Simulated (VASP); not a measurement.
# ScIr (R3m) in VASP: electric field gradients with LDA

Aim: the electric field gradients of ScIr with LDA.

Program: VASP 6.6.1. These are calculated values, not measurements. Logs are shortened: lines on timing, memory, paths and dates and some standing lists are left out, and cuts for length are marked.

### Step 1. The cell of the first run

Symmetry: R3m, No. 160, trigonal system. Conventional cell: a = 4.534 Å, b = 4.534 Å, c = 5.553 Å, α = 90.00°, β = 90.00°, γ = 120.00°. Sc (site symmetry 3m) has 1 Ir at 1.78 Å within 2.4 Å. Ir (site symmetry 3m) has 1 Sc at 1.78 Å within 2.4 Å.

### Step 2. Electric field gradients, LDA (shortest bond scaled by 0.64)

Contents of INCAR:

```
SYSTEM = ScIr
PREC = Accurate
ENCUT = 400
EDIFF = 1E-8
ISMEAR = -1
SIGMA = 0.05
LREAL = .False.
LASPH = .True.
NELM = 120
ALGO = Normal
ISIF = 2
LWAVE = .False.
LCHARG = .False.
GGA = CA
LEFG = .True.
NBANDS = 17
GGA_COMPAT = .False.
```

Contents of KPOINTS:

```
regular mesh
0
Gamma
  9 9 9
  0 0 0
```

Contents of POSCAR:

```
ScIr
1.0
    3.2060000000      0.0000000000      0.0000000000
    0.0000000000      3.2060000000      0.0000000000
    0.0000000000      0.0000000000      3.2060000000
Sc Ir
1 1
Direct
    0.4100000000      0.4100000000      0.4100000000
    0.0900000000      0.0900000000      0.0900000000
```

Potentials or basis: VASP PAW LDA potentials, release 64 (Sc_sv, Ir).

Launch:

```sh
$ cat potpaw_LDA.64/Sc_sv/POTCAR potpaw_LDA.64/Ir/POTCAR > POTCAR
$ mpirun -np 1 vasp_std > vasp.out
```

OUTCAR:

```text
SYSTEM = ScIr
   PREC = Accurate
   ENCUT = 400
   EDIFF = 1E-8
   ISMEAR = -1
   LREAL = .False.
   LASPH = .True.
   NELM = 120
   ISIF = 2
   GGA = CA

 ion  position               nearest neighbor table
   1  0.410  0.410  0.410-   2 1.78   2 2.62   2 2.62   2 2.62   2 3.25   2 3.25   2 3.25
   2  0.090  0.090  0.090-   1 1.78   1 2.62   1 2.62   1 2.62   1 3.25   1 3.25   1 3.25

  LATTYP: Found a simple cubic cell.
 ALAT       =     3.2060000000

  Lattice vectors:

 A1 = (   3.2060000000,   0.0000000000,   0.0000000000)
 A2 = (   0.0000000000,   3.2060000000,   0.0000000000)
 A3 = (   0.0000000000,   0.0000000000,   3.2060000000)

Analysis of symmetry for initial positions (statically):
=====================================================================
 Subroutine PRICEL returns:
 Original cell was already a primitive cell.

 Routine SETGRP: Setting up the symmetry group for a
 simple cubic supercell.

 Subroutine GETGRP returns: Found  6 space group operations
 (whereof  6 operations were pure point group operations)
 out of a pool of 48 trial point group operations.

The static configuration has the point symmetry C_3v.

Analysis of symmetry for dynamics (positions and initial velocities):
=====================================================================
 Subroutine PRICEL returns:
 Original cell was already a primitive cell.

 Routine SETGRP: Setting up the symmetry group for a
 simple cubic supercell.

 Subroutine GETGRP returns: Found  6 space group operations
 (whereof  6 operations were pure point group operations)
 out of a pool of 48 trial point group operations.

The dynamic configuration has the point symmetry C_3v.

 Subroutine INISYM returns: Found  6 space group operations
 (whereof  6 operations are pure point group operations),
 and found     1 'primitive' translations

----------------------------------------------------------------------------------------

                                     Primitive cell

  volume of cell :      32.9527

  direct lattice vectors                    reciprocal lattice vectors
     3.206000000  0.000000000  0.000000000     0.311915159  0.000000000  0.000000000
     0.000000000  3.206000000  0.000000000     0.000000000  0.311915159  0.000000000
     0.000000000  0.000000000  3.206000000     0.000000000  0.000000000  0.311915159

  length of vectors
     3.206000000  3.206000000  3.206000000     0.311915159  0.311915159  0.311915159

  position of ions in fractional coordinates (direct lattice)
     0.410000000  0.410000000  0.410000000
     0.090000000  0.090000000  0.090000000

  ion indices of the primitive-cell ions
   primitive index   ion index
                 1           1
                 2           2

----------------------------------------------------------------------------------------

 KPOINTS: regular mesh

Automatic generation of k-mesh.
 Grid dimensions read from file:
 generate k-points for:    9    9    9

 Generating k-lattice:

  Cartesian coordinates                     Fractional coordinates (reciprocal lattice)
     0.034657240  0.000000000  0.000000000     0.111111111  0.000000000  0.000000000
     0.000000000  0.034657240  0.000000000     0.000000000  0.111111111  0.000000000
     0.000000000  0.000000000  0.034657240     0.000000000  0.000000000  0.111111111

  Length of vectors
     0.034657240  0.034657240  0.034657240

  Shift w.r.t. Gamma in fractional coordinates (k-lattice)
     0.000000000  0.000000000  0.000000000

 Subroutine IBZKPT returns following result:
 ===========================================

 Found     85 irreducible k-points:

 Following reciprocal coordinates:
            Coordinates               Weight
  0.000000  0.000000  0.000000      1.000000
  0.111111  0.000000  0.000000      6.000000
  0.222222  0.000000  0.000000      6.000000
  0.333333  0.000000  0.000000      6.000000
  0.444444  0.000000  0.000000      6.000000
  0.111111  0.111111  0.000000      6.000000
[... 16 lines left out ...]
 -0.333333  0.444444  0.000000     12.000000
  0.444444  0.444444  0.000000      6.000000
 [... further k-points ...]
   k-points           NKPTS =     85   k-points in BZ     NKDIM =     85   number of bands    NBANDS=     17
   number of dos      NEDOS =    301   number of ions     NIONS =      2
   total plane-waves  NPLWV =  13824
   dimension x,y,z NGX =    24 NGY =   24 NGZ =   24
   dimension x,y,z NGXF=    48 NGYF=   48 NGZF=   48
   ions per type =               1   1
   NGX,Y,Z   is equivalent  to a cutoff of  12.45, 12.45, 12.45 a.u.
   NGXF,Y,Z  is equivalent  to a cutoff of  24.89, 24.89, 24.89 a.u.
 SYSTEM =  ScIr
   PREC   = accura    normal or accurate (medium, high low for compatibility)
   ISTART =      0    job   : 0-new  1-cont  2-samecut
   ICHARG =      2    charge: 1-file 2-atom 10-const
   ISPIN  =      1    spin polarized calculation?
   LNONCOLLINEAR =      F non collinear calculations
   LSORBIT =      F    spin-orbit coupling
   LASPH  =      T    aspherical Exc in radial PAW
   ENCUT  =  400.0 eV  29.40 Ry    5.42 a.u.   5.23  5.23  5.23*2*pi/ulx,y,z
   NELM   =    120;   NELMIN=  2; NELMDL= -5     # of ELM steps
   EDIFF  = 0.1E-07   stopping-criterion for ELM
   LREAL  =      F    real-space projection
   EDIFFG = 0.1E-06   stopping-criterion for IOM
   NSW    =      0    number of steps for IOM
   IBRION =     -1    ionic relax: 0-MD 1-quasi-New 2-CG
   NFREE  =      0    steps in history (QN), initial steepest desc. (CG)
   ISIF   =      2    stress and relaxation
   ISYM   =      2    0-nonsym 1-usesym 2-fastsym
   POTIM  = 0.5000    time-step for ionic-motion
   TEBEG  =    0.0;   TEEND  =   0.0 temperature during run
   PSTRESS=    0.0 pullay stress
   NELECT =      20.0000    total number of electrons
   NUPDOWN=      -1.0000    fix difference up-down
   EMIN   =  10.00;   EMAX   =-10.00  energy-range for DOS
   EFERMI =   0.00;   METHOD = LEGACY
   ISMEAR =    -1;   SIGMA  =   0.05  broadening in eV -4-tet -1-fermi 0-gaus
   EFERMI_NEDOS =   21; number of points for ismear=-14 and -15
   IALGO  =     38    algorithm
   IMIX   =      4    mixing-type and parameters
     AMIX     =   0.40;   BMIX     =  1.00
     AMIX_MAG =   1.60;   BMIX_MAG =  1.00
  volume/ion in A,a.u.               =      16.48       111.19
  Fermi-wavevector in a.u.,A,eV,Ry     =   1.386079  2.619309 26.139716  1.921215
  Thomas-Fermi vector in A             =   2.510429
   LORBIT       =      0    0 simple, 1 ext, 2 COOP (PROOUT), +10 PAW based schemes
   GGA     = CA    functional components
   LHFCALC =     F    Hartree Fock is set to
   AEXX    =    0.0000 exact exchange contribution
   IVDW    =     0    specifies the selected vdW correction
   LEPSILON=     F    determine dielectric tensor
   LRPA    =     F    only Hartree local field effects (RPA)
 non-spin polarized calculation
  energy-cutoff  :      400.00
  volume of cell :       32.95
 maximum number of plane-waves:       619
 NGX is ok and might be reduce to    24
   NGX = 11   NGY = 11   NGZ = 11

 number of electron      19.9999997 magnetization

 Free energy of the ion-electron system (eV)
  ---------------------------------------------------
  ext. energy  EPLUGINS =         0.00000000
  ---------------------------------------------------
  free energy    TOTEN  =       -13.10967606 eV

  energy without entropy =      -13.10421132  energy(sigma->0) =      -13.10694369

 E-fermi :   6.8311     XC(G=0): -12.2438

 val. band max:        6.8295621121   @ k =   0.3333   0.3333   0.2222
 cond. band min:       6.8648140298   @ k =  -0.1111   0.4444   0.0000
 fundamental gap:      0.0352519177
 Fermi energy:         6.8310852814

 k-point     1 :       0.0000    0.0000    0.0000
  band No.  band energies     occupation
      1     -40.8750      2.00000
      2     -20.5625      2.00000
      3     -19.8769      2.00000
      4     -19.8769      2.00000
      5      -0.5243      2.00000
      6       1.5254      2.00000
[... 9 lines left out ...]
     16      18.7308      0.00000
     17      19.6361      0.00000
[... 441 lines left out ...]
 k-point    24 :       0.4444    0.4444    0.0000
  band No.  band energies     occupation
      1     -40.8210      2.00000
      2     -20.6890      2.00000
      3     -20.0564      2.00000
      4     -19.8986      2.00000
      5       1.4962      2.00000
      6       1.9736      2.00000
[... 9 lines left out ...]
     16      12.9820      0.00000
     17      15.0866      0.00000

 [... further k-points ...]

------------------------ aborting loop because EDIFF is reached ----------------------------------------

  FORCE on cell =-STRESS in cart. coord.  units (eV):
  Direction    XX          YY          ZZ          XY          YZ          ZX
  --------------------------------------------------------------------------------------
  -------------------------------------------------------------------------------------
  Total       15.1774095     15.1774095     15.1774095     10.5281099     10.5281099     10.5281099
  in kB      737.9342694    737.9342694    737.9342694    511.8826858    511.8826858    511.8826858
  external PRESSURE =     737.9342694 kB  Pullay stress =       0.0000000 kB

 VOLUME and BASIS-vectors are now :
 -----------------------------------------------------------------------------
  energy-cutoff  :      400.00
  volume of cell :       32.95
      direct lattice vectors                 reciprocal lattice vectors
     3.206000000  0.000000000  0.000000000     0.311915159  0.000000000  0.000000000
     0.000000000  3.206000000  0.000000000     0.000000000  0.311915159  0.000000000
     0.000000000  0.000000000  3.206000000     0.000000000  0.000000000  0.311915159

 POSITION                                       TOTAL-FORCE (eV/Angst)
 -----------------------------------------------------------------------------------
      1.31446      1.31446      1.31446        12.362513     12.362513     12.362513
      0.28854      0.28854      0.28854       -12.362513    -12.362513    -12.362513
 -----------------------------------------------------------------------------------
    total drift:                                0.000085      0.000085      0.000084

  FREE ENERGIE OF THE ION-ELECTRON SYSTEM (eV)
  ---------------------------------------------------
  free  energy   TOTEN  =       -13.1096760556 eV

  energy  without entropy=      -13.1042113161  energy(sigma->0) =      -13.10694369

 Electric field gradients (V/A^2)
---------------------------------------------------------------------
 ion       V_xx      V_yy      V_zz      V_xy      V_xz      V_yz
---------------------------------------------------------------------
   1      -0.000     0.000    -0.000    53.168    53.168    53.168
   2      -0.000    -0.000     0.000  -157.745  -157.745  -157.745
---------------------------------------------------------------------

 Electric field gradients after diagonalization (V/A^2)
 (convention: |V_zz| > |V_xx| > |V_yy|)
----------------------------------------------------------------------
 ion       V_xx      V_yy      V_zz     asymmetry (V_yy - V_xx)/ V_zz
----------------------------------------------------------------------
   1     -53.168   -53.168   106.336       0.000
   2     157.745   157.745  -315.490       0.000
----------------------------------------------------------------------

           NMR quadrupolar parameters

 Cq : quadrupolar parameter    Cq=e*Q*V_zz/h
 eta: asymmetry parameters     (V_yy - V_xx)/ V_zz
 Q  : nuclear electric quadrupole moment in mb (millibarn)
----------------------------------------------------------------------
 ion       Cq(MHz)       eta       Q (mb)
----------------------------------------------------------------------
   1       0.257       0.000       1.000
   2      -0.763       0.000       1.000
----------------------------------------------------------------------
```

Wall time 22 s (1 thread of Intel Xeon 8481C, shared host); peak memory 0.16 GiB.

Results:

```
Free energy                             : -13.1097 eV
Pressure                                : 73.8 GPa
Largest force                           : 21.413 eV/Å
Band gap on the k mesh                  : zero (bands 10 and 11 overlap by 0.91 eV)
Largest electric field gradient by atom : Sc +106.3; Ir -315.5 V/Å²
```

Forces in eV/Å, atoms in the order of the input:
```
Sc   12.363  12.363  12.363
Ir  -12.363 -12.363 -12.363
```

Stress tensor (GPa, compression positive):
```
73.79 51.19 51.19
51.19 73.79 51.19
51.19 51.19 73.79
```

Levels at points of the mesh, in eV from the Fermi level:
```csv
k point,band 7,band 8,band 9,band 10,band 11,band 12,band 13,band 14
"(0.00, 0.00, 0.00)",-5.31,-2.54,-2.40,-2.40,1.89,1.89,4.55,4.55
```

Electric field gradients, principal values (V/Å²):
| atom | least | middle | greatest (by size) |
| --- | --- | --- | --- |
| 1 Sc | -53.168 | -53.168 | 106.336 |
| 2 Ir | 157.745 | 157.745 | -315.490 |

Caveat: the cell differs from its parent crystal (shortest bond scaled by 0.64); atoms lie so close that the PAW spheres overlap strongly, which falsifies energies and pressures; the cell stands under pressure; without QUAD_EFG the Cq values of the log hold for a quadrupole moment of 1 mb, not for the nuclei; spin-orbit coupling is left out, which moves the levels of the heavy elements; forces of over 1 eV/Å act on the atoms, so gaps and moduli don't describe the material at rest.

The gap in the log of VASP goes by the Fermi energy; the results here count the filled bands.